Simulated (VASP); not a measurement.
# C (Fd-3m) in VASP: single point with LDA

Aim: the single point of C with LDA.

Program: VASP 6.6.1. These are calculated values, not measurements. Logs are shortened: lines on timing, memory, paths and dates and some standing lists are left out, and cuts for length are marked.

## (1) The cell of the first run

The structure is cubic, space group Fd-3m (No. 227). Conventional cell: a = 3.044 Å, b = 3.044 Å, c = 3.044 Å, α = 90.00°, β = 90.00°, γ = 90.00°. C (site symmetry -43m) has 4 C at 1.32 Å within 1.8 Å.

## (2) Single point, LDA (3.52 Å³/atom)

Input file INCAR:

```
PREC = Accurate
ENCUT = 600
EDIFF = 1E-6
ISMEAR = -1
SIGMA = 0.08
LREAL = F
LASPH = T
NELM = 120
ALGO = Normal
ISIF = 2
LWAVE = F
LCHARG = F
NBANDS = 11
GGA_COMPAT = F
```

Input file KPOINTS:

```
regular mesh
0
Gamma
  20 20 20
```

Input file POSCAR:

```
C
1.0
    0.0000000000      1.5217801907      1.5217801907
    1.5217801907      0.0000000000      1.5217801907
    1.5217801907      1.5217801907      0.0000000000
C
2
Direct
   -0.1250000000     -0.1250000000     -0.1250000000
    0.1250000000      0.1250000000      0.1250000000
```

Potentials or basis: VASP PAW LDA potentials, release 64 (C).

The run is started by

```console
$ cat potpaw_LDA.64/C/POTCAR > POTCAR
$ mpirun -np 1 vasp_std > vasp.out
```

OUTCAR:

```text
PREC = Accurate
   ENCUT = 600
   EDIFF = 1E-6
   ISMEAR = -1
   LREAL = F
   LASPH = T
   NELM = 120
   ISIF = 2

 ion  position               nearest neighbor table
   1  0.875  0.875  0.875-   2 1.32   2 1.32   2 1.32   2 1.32
   2  0.125  0.125  0.125-   1 1.32   1 1.32   1 1.32   1 1.32

  LATTYP: Found a face centered cubic cell.
 ALAT       =     3.0435603814

  Lattice vectors:

 A1 = (   0.0000000000,   1.5217801907,   1.5217801907)
 A2 = (   1.5217801907,   0.0000000000,   1.5217801907)
 A3 = (   1.5217801907,   1.5217801907,   0.0000000000)

Analysis of symmetry for initial positions (statically):
=====================================================================
 Subroutine PRICEL returns:
 Original cell was already a primitive cell.

 Routine SETGRP: Setting up the symmetry group for a
 face centered cubic supercell.

 Subroutine GETGRP returns: Found 48 space group operations
 (whereof 12 operations were pure point group operations)
 out of a pool of 48 trial point group operations.

The static configuration has the point symmetry D_3d.
 The point group associated with its full space group is O_h .

Analysis of symmetry for dynamics (positions and initial velocities):
=====================================================================
 Subroutine PRICEL returns:
 Original cell was already a primitive cell.

 Routine SETGRP: Setting up the symmetry group for a
 face centered cubic supercell.

 Subroutine GETGRP returns: Found 48 space group operations
 (whereof 12 operations were pure point group operations)
 out of a pool of 48 trial point group operations.

The dynamic configuration has the point symmetry D_3d.
 The point group associated with its full space group is O_h .

 Subroutine INISYM returns: Found 48 space group operations
 (whereof 12 operations are pure point group operations),
 and found     1 'primitive' translations

----------------------------------------------------------------------------------------

                                     Primitive cell

  volume of cell :       7.0483

  direct lattice vectors                    reciprocal lattice vectors
     0.000000000  1.521780191  1.521780191    -0.328562563  0.328562563  0.328562563
     1.521780191  0.000000000  1.521780191     0.328562563 -0.328562563  0.328562563
     1.521780191  1.521780191  0.000000000     0.328562563  0.328562563 -0.328562563

  length of vectors
     2.152122185  2.152122185  2.152122185     0.569087053  0.569087053  0.569087053

  position of ions in fractional coordinates (direct lattice)
     0.875000000  0.875000000  0.875000000
     0.125000000  0.125000000  0.125000000

  ion indices of the primitive-cell ions
   primitive index   ion index
                 1           1
                 2           2

----------------------------------------------------------------------------------------

 KPOINTS: regular mesh

Automatic generation of k-mesh.
 Grid dimensions read from file:
 generate k-points for:   20   20   20

 Generating k-lattice:

  Cartesian coordinates                     Fractional coordinates (reciprocal lattice)
    -0.016428128  0.016428128  0.016428128     0.050000000  0.000000000  0.000000000
     0.016428128 -0.016428128  0.016428128     0.000000000  0.050000000  0.000000000
     0.016428128  0.016428128 -0.016428128     0.000000000  0.000000000  0.050000000

  Length of vectors
     0.028454353  0.028454353  0.028454353

  Shift w.r.t. Gamma in fractional coordinates (k-lattice)
     0.000000000  0.000000000  0.000000000

 Subroutine IBZKPT returns following result:
 ===========================================

 Found    256 irreducible k-points:

 Following reciprocal coordinates:
            Coordinates               Weight
  0.000000  0.000000  0.000000      1.000000
  0.050000  0.000000  0.000000      8.000000
  0.100000  0.000000  0.000000      8.000000
  0.150000  0.000000  0.000000      8.000000
  0.200000  0.000000  0.000000      8.000000
  0.250000  0.000000  0.000000      8.000000
[... 16 lines left out ...]
 -0.400000  0.050000  0.000000     24.000000
 -0.350000  0.050000  0.000000     24.000000
 [... further k-points ...]
   k-points           NKPTS =    256   k-points in BZ     NKDIM =    256   number of bands    NBANDS=     11
   number of dos      NEDOS =    301   number of ions     NIONS =      2
   total plane-waves  NPLWV =   5832
   dimension x,y,z NGX =    18 NGY =   18 NGZ =   18
   dimension x,y,z NGXF=    36 NGYF=   36 NGZF=   36
   ions per type =               2
   NGX,Y,Z   is equivalent  to a cutoff of  13.90, 13.90, 13.90 a.u.
   NGXF,Y,Z  is equivalent  to a cutoff of  27.81, 27.81, 27.81 a.u.
 SYSTEM =  unknown system
   PREC   = accura    normal or accurate (medium, high low for compatibility)
   ISTART =      0    job   : 0-new  1-cont  2-samecut
   ICHARG =      2    charge: 1-file 2-atom 10-const
   ISPIN  =      1    spin polarized calculation?
   LNONCOLLINEAR =      F non collinear calculations
   LSORBIT =      F    spin-orbit coupling
   LASPH  =      T    aspherical Exc in radial PAW
   ENCUT  =  600.0 eV  44.10 Ry    6.64 a.u.   4.30  4.30  4.30*2*pi/ulx,y,z
   NELM   =    120;   NELMIN=  2; NELMDL= -5     # of ELM steps
   EDIFF  = 0.1E-05   stopping-criterion for ELM
   LREAL  =      F    real-space projection
   EDIFFG = 0.1E-04   stopping-criterion for IOM
   NSW    =      0    number of steps for IOM
   IBRION =     -1    ionic relax: 0-MD 1-quasi-New 2-CG
   NFREE  =      0    steps in history (QN), initial steepest desc. (CG)
   ISIF   =      2    stress and relaxation
   ISYM   =      2    0-nonsym 1-usesym 2-fastsym
   POTIM  = 0.5000    time-step for ionic-motion
   TEBEG  =    0.0;   TEEND  =   0.0 temperature during run
   PSTRESS=    0.0 pullay stress
   NELECT =       8.0000    total number of electrons
   NUPDOWN=      -1.0000    fix difference up-down
   EMIN   =  10.00;   EMAX   =-10.00  energy-range for DOS
   EFERMI =   0.00;   METHOD = LEGACY
   ISMEAR =    -1;   SIGMA  =   0.08  broadening in eV -4-tet -1-fermi 0-gaus
   EFERMI_NEDOS =   21; number of points for ismear=-14 and -15
   IALGO  =     38    algorithm
   IMIX   =      4    mixing-type and parameters
     AMIX     =   0.40;   BMIX     =  1.00
     AMIX_MAG =   1.60;   BMIX_MAG =  1.00
  volume/ion in A,a.u.               =       3.52        23.78
  Fermi-wavevector in a.u.,A,eV,Ry     =   1.707692  3.227070 39.677477  2.916212
  Thomas-Fermi vector in A             =   2.786498
   LORBIT       =      0    0 simple, 1 ext, 2 COOP (PROOUT), +10 PAW based schemes
   GGA     = CA    functional components
   LHFCALC =     F    Hartree Fock is set to
   AEXX    =    0.0000 exact exchange contribution
   IVDW    =     0    specifies the selected vdW correction
   LEPSILON=     F    determine dielectric tensor
   LRPA    =     F    only Hartree local field effects (RPA)
 non-spin polarized calculation
  energy-cutoff  :      600.00
  volume of cell :        7.05
 maximum number of plane-waves:       259
 NGX is ok and might be reduce to    18

 number of electron       7.9999998 magnetization

 Free energy of the ion-electron system (eV)
  ---------------------------------------------------
  ext. energy  EPLUGINS =         0.00000000
  ---------------------------------------------------
  free energy    TOTEN  =       -16.13721017 eV

  energy without entropy =      -16.13721017  energy(sigma->0) =      -16.13721017

 E-fermi :  19.3858     XC(G=0): -15.9515

 val. band max:       18.0337670548   @ k =   0.0000   0.0000   0.0000
 cond. band min:      23.4761843447   @ k =   0.4000   0.4000   0.0000
 fundamental gap:      5.4424172899
 Fermi energy:        19.3858392074

 k-point     1 :       0.0000    0.0000    0.0000
  band No.  band energies     occupation
      1     -10.7359      2.00000
      2      18.0338      2.00000
      3      18.0338      2.00000
      4      18.0338      2.00000
      5      24.9457      0.00000
      6      24.9457      0.00000
      7      24.9457      0.00000
      8      43.6946      0.00000
      9      44.7514      0.00000
     10      50.7817      0.00000
     11      50.7817      0.00000

 k-point     2 :       0.0500    0.0000    0.0000
  band No.  band energies     occupation
      1     -10.6433      2.00000
      2      17.2857      2.00000
      3      17.8237      2.00000
      4      17.8237      2.00000
      5      25.2176      0.00000
      6      25.2176      0.00000
      7      25.5505      0.00000
      8      43.3723      0.00000
      9      44.8736      0.00000
     10      48.7526      0.00000
     11      48.7526      0.00000

 k-point     3 :       0.1000    0.0000    0.0000
  band No.  band energies     occupation
      1     -10.3658      2.00000
      2      15.5426      2.00000
      3      17.2931      2.00000
      4      17.2931      2.00000
      5      25.9110      0.00000
      6      25.9110      0.00000
      7      26.8730      0.00000
      8      42.5820      0.00000
      9      45.2131      0.00000
     10      46.8517      0.00000
     11      46.8517      0.00000
[... 267 lines left out ...]
 k-point    23 :      -0.4000    0.0500    0.0000
  band No.  band energies     occupation
      1      -4.3197      2.00000
      2       1.5477      2.00000
      3      13.3512      2.00000
      4      14.0481      2.00000
      5      28.5290      0.00000
      6      28.5869      0.00000
      7      34.2272      0.00000
      8      38.0363      0.00000
      9      47.7811      0.00000
     10      48.3139      0.00000
     11      51.5285      0.00000

 k-point    24 :      -0.3500    0.0500    0.0000
  band No.  band energies     occupation
      1      -5.7308      2.00000
      2       3.6106      2.00000
      3      13.4764      2.00000
      4      14.4672      2.00000
      5      28.4288      0.00000
      6      28.8584      0.00000
      7      33.5435      0.00000
      8      38.3238      0.00000
      9      46.2154      0.00000
     10      47.3751      0.00000
     11      50.1956      0.00000

 [... further k-points ...]

------------------------ aborting loop because EDIFF is reached ----------------------------------------

  FORCE on cell =-STRESS in cart. coord.  units (eV):
  Direction    XX          YY          ZZ          XY          YZ          ZX
  --------------------------------------------------------------------------------------
  -------------------------------------------------------------------------------------
  Total       20.2425714     20.2425714     20.2425714      0.0000000      0.0000000     -0.0000000
  in kB     4601.4052968   4601.4052968   4601.4052968      0.0000000      0.0000000     -0.0000000
  external PRESSURE =    4601.4052968 kB  Pullay stress =       0.0000000 kB

 VOLUME and BASIS-vectors are now :
 -----------------------------------------------------------------------------
  energy-cutoff  :      600.00
  volume of cell :        7.05
      direct lattice vectors                 reciprocal lattice vectors
     0.000000000  1.521780191  1.521780191    -0.328562563  0.328562563  0.328562563
     1.521780191  0.000000000  1.521780191     0.328562563 -0.328562563  0.328562563
     1.521780191  1.521780191  0.000000000     0.328562563  0.328562563 -0.328562563

 POSITION                                       TOTAL-FORCE (eV/Angst)
 -----------------------------------------------------------------------------------
      2.66312      2.66312      2.66312        -0.000000     -0.000000     -0.000000
      0.38045      0.38045      0.38045         0.000000      0.000000      0.000000
 -----------------------------------------------------------------------------------
    total drift:                                0.000000      0.000000      0.000000

  FREE ENERGIE OF THE ION-ELECTRON SYSTEM (eV)
  ---------------------------------------------------
  free  energy   TOTEN  =       -16.1372101709 eV

  energy  without entropy=      -16.1372101708  energy(sigma->0) =      -16.13721017
```

It used 19 s of CPU time on 1 thread of Intel Xeon 8481C, with other jobs on the host.

What came out:

```
Free energy            : -16.1372 eV
Pressure               : 460.1 GPa
Band gap on the k mesh : 5.44 eV (least direct gap 6.91 eV)
```

Levels at points of the mesh, in eV from the valence-band top:
```csv
k point,band 1,band 2,band 3,band 4,band 5,band 6,band 7,band 8
"(0.00, 0.00, 0.00)",-28.77,0.00,0.00,0.00,6.91,6.91,6.91,25.66
"(0.50, 0.00, 0.00)",-19.85,-19.57,-4.25,-4.25,10.36,10.36,16.49,19.47
"(0.50, 0.50, 0.00)",-16.77,-16.77,-9.76,-9.76,5.80,5.80,25.19,25.19
```

Caveat: the cell stands under pressure.
